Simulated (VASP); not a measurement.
Input of a VASP 6.6.1 run:

File POSCAR:

```
CaSe
1.0
    3.6347849166      0.0000000000      0.0000000000
    0.0000000000      3.6347849166      0.0000000000
    0.0000000000      0.0000000000      3.6347849166
Ca Se
1 1
Direct
    0.0000000000      0.0000000000      0.0000000000
    0.5000000000      0.5000000000      0.5000000000
```

INCAR.step1

```
SYSTEM = CaSe
PREC = Accurate ; ENCUT = 500
EDIFF = 1E-8 ; ISMEAR = 0
SIGMA = 0.01 ; LREAL = .False.
LASPH = .True. ; NELM = 60
ALGO = Normal ; LWAVE = .True.
LCHARG = .False. ; GGA = PE
```

INCAR.step2

```
SYSTEM = CaSe
PREC = Accurate ; ENCUT = 500
EDIFF = 1E-8 ; ISMEAR = 0
SIGMA = 0.01 ; LREAL = .False.
LASPH = .True. ; NELM = 1
ALGO = Exact ; LWAVE = .True.
LCHARG = .False. ; GGA = PE
NBANDS = 117 ; LOPTICS = .True.
ISTART = 1
```

File INCAR.step3:

```
SYSTEM = CaSe
PREC = Accurate ; ENCUT = 500
EDIFF = 1E-8 ; ISMEAR = 0
SIGMA = 0.01 ; LREAL = .False.
LASPH = .True. ; ALGO = EVGW0
LWAVE = .False. ; LCHARG = .False.
GGA = PE ; NELMGW = 1
NBANDS = 117 ; ENCUTGW = 100.0
NOMEGA = 96 ; PRECFOCK = Fast
ISTART = 1 ; NBANDSGW = 16
OMEGAMAX = 20
```

Contents of KPOINTS:

```
Automatic mesh
0
Gamma
  4 4 4
  0 0 0
```

Potentials or basis: VASP PAW PBE potentials, release 64 (Ca_sv_GW, Se_GW).

Launch:

```console
$ cat potpaw_PBE.64/Ca_sv_GW/POTCAR potpaw_PBE.64/Se_GW/POTCAR > POTCAR
$ cp INCAR.step1 INCAR
$ mpirun -np 1 vasp_std > vasp.out
$ cp INCAR.step2 INCAR
$ mpirun -np 1 vasp_std > vasp.out
$ cp INCAR.step3 INCAR
$ mpirun -np 1 vasp_std > vasp.out
```

(1) Estimate the quasiparticle gap.

(2) What does it give for the least direct quasiparticle gap?

(3) What does it give for the least direct gap of the starting levels on the mesh?

(4) What does it give for the band gap of the starting levels on the mesh?

Results:

(1) 1.82 eV.

(2) 1.82 eV.

(3) 0.74 eV.

(4) 0.74 eV.

Caveat: the k points lie up to 0.43 Å⁻¹ apart; bands, screening cutoff and mesh are small and nothing is extrapolated, so the quasiparticle values aren't converged; the structure was generated, so it needn't be the stable form of CaSe.

Timing: the VASP run behind this (2 atoms in its input) took 2 min of wall time on one MPI rank of Intel Xeon Platinum 8488C (Sapphire Rapids). The host was shared with other jobs, which can slow a run.
